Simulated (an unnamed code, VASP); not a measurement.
One calculation of Li2ZnO2, two programs

INCAR

```
ALGO     = Normal         # electronic algorithm
EDIFF    = 1E-6           # SCF threshold, eV
ENCUT    = 520            # plane-wave cutoff, eV
GGA      = PE             # functional
ISIF     = 2              # what is computed and relaxed
ISMEAR   = 0              # smearing method
LASPH    = True           # aspherical terms in the spheres
LCHARG   = False          # write CHGCAR
LREAL    = False          # projectors in reciprocal space
LWAVE    = False          # write WAVECAR
NBANDS   = 41             # bands
NELM     = 100            # most SCF steps
PREC     = Accurate       # precision mode
SIGMA    = 0.1            # smearing width, eV
```

Contents of KPOINTS:

```
k-points
0
Gamma
  4 4 4
```

The input POSCAR:

```
Li2ZnO2
1.0
    3.7027730981     -3.1730934417      0.0000000000
    3.7027730981      3.1730934417      0.0000000000
   -1.8124312131      0.0000000000      4.9425010700
Li Zn O
4 2 4
Direct
    0.0063432426      0.5128194217      0.9896279825
    0.5128194217      0.0063432426      0.9896279825
    0.5441765702      0.5441765702      0.1085381039
    0.9086995633      0.9086995633      0.5896842363
    0.0398729507      0.0398729507      0.1247408484
    0.4128312111      0.4128312111      0.6004939660
    0.2230866920      0.7202068264      0.8309452108
    0.8178824451      0.8178824451      0.2165008648
    0.7202068264      0.2230866920      0.8309452108
    0.3136641065      0.3136641065      0.2188923814
```

Input for the unnamed code:

```yaml
crystal:
  lattice:
    - [3.7027730981, -3.1730934417, 0.0]
    - [3.7027730981, 3.1730934417, 0.0]
    - [-1.8124312131, 0.0, 4.94250107]
  atoms:
    - { symbol: Li, position: [0.0063432426, 0.5128194217, 0.9896279825] }
    - { symbol: Li, position: [0.5128194217, 0.0063432426, 0.9896279825] }
    - { symbol: Li, position: [0.5441765702, 0.5441765702, 0.1085381039] }
    - { symbol: Li, position: [0.9086995633, 0.9086995633, 0.5896842363] }
    - { symbol: Zn, position: [0.0398729507, 0.0398729507, 0.1247408484] }
    - { symbol: Zn, position: [0.4128312111, 0.4128312111, 0.600493966] }
    - { symbol: O, position: [0.223086692, 0.7202068264, 0.8309452108] }
    - { symbol: O, position: [0.8178824451, 0.8178824451, 0.2165008648] }
    - { symbol: O, position: [0.7202068264, 0.223086692, 0.8309452108] }
    - { symbol: O, position: [0.3136641065, 0.3136641065, 0.2188923814] }
basis:
  ecutwfc: 420
kpoints:
  mp_grid: { grid: [4, 4, 4] }
hamiltonian:
  xc: pbe
scf:
  occupations: { method: gaussian, width: 0.1 }
  lower_state_search: "off"
output:
  forces: true
  stress: true
  eigenvalues: true
```

Change from the starting cell: the structure that the rattled cell fell into.

Alike in both runs: task single point; functional PBE; k mesh 4 × 4 × 4; occupations gaussian, width 0.1 eV; no spin polarisation.

|  | VASP | unnamed code |
| --- | --- | --- |
| version | VASP 6.6.1 | unnamed code |
| potentials or method | VASP PAW PBE potentials, release 64 (Li_sv, Zn, O), cutoff 520 eV | scalar-relativistic, plane waves, PAW |
| valence electrons in the cell | 60 | 60 |

```csv
,VASP,unnamed code,unnamed code less VASP
gap on the k mesh at the Fermi level (eV),1.85,1.86,+0.003
least direct gap on the mesh (eV),1.85,1.86,+0.003
rms of the force components (eV/Å),0.033,0.005,-0.0287
```

Atom by atom the forces differ by 0.032 eV/Å (rms over components).

Noted on VASP's run: the cutoff is under 1.25 times that of the potentials, so the pressure is a little rough.

Cost of the runs:

|  | unnamed code | VASP |
| --- | --- | --- |
| wall time | 4.4 s | not given |
| run on | 1 thread | 1 core |
| processor | Intel Xeon 6975P-C (Granite Rapids) | AMD EPYC 9R45 (Zen 5) |
| launch command | `dft run input.yaml --threads 1 --pin off --max-ram 2560MiB --backend cpu --events-out ev --progress --plain --runs-dir out` | `mpirun -np 1 vasp_std > vasp.out` |

Each run was timed once on a shared host, so it is rough. A time includes anything else that the run computed. The unnamed code was a development build.
